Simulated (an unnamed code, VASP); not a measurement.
# Two plane-wave programs on Sn

```
CELL_PARAMETERS angstrom
4.79732 0.00000 0.00000
-2.39866 4.15460 0.00000
0.00000 0.00000 5.44272
ATOMIC_POSITIONS crystal
Sn 0.22540 0.00000 0.33333
Sn 0.00000 0.22540 0.66667
Sn 0.77460 0.77460 0.00000
```

Alike in both runs: task relaxation of cell and atoms; functional r2SCAN; k mesh 6 × 6 × 4; occupations gaussian, width 0.1 eV; no spin polarisation.

```csv
,VASP,unnamed code
version,VASP 6.6.1,unnamed code
potentials or method,"VASP PAW PBE potentials, release 64 (Sn_d), cutoff 600 eV","scalar-relativistic, plane waves, PAW"
valence electrons in the cell,42,42
```

```tsv
	VASP	unnamed code	unnamed code less VASP
gap on the k mesh at the Fermi level, each at its own relaxed structure (eV)	none	none	-
relaxed volume (Å³/atom)	28.50	28.49	-0.003
relaxed cell length with the largest relative difference (Å)	5.264	5.258	-0.0059
```

VASP's potentials were made for PBE, not for r2SCAN. A gap of «none» marks a metal or a gap that the smearing closes.

Noted on VASP's run: the volume moved by over 15 %.
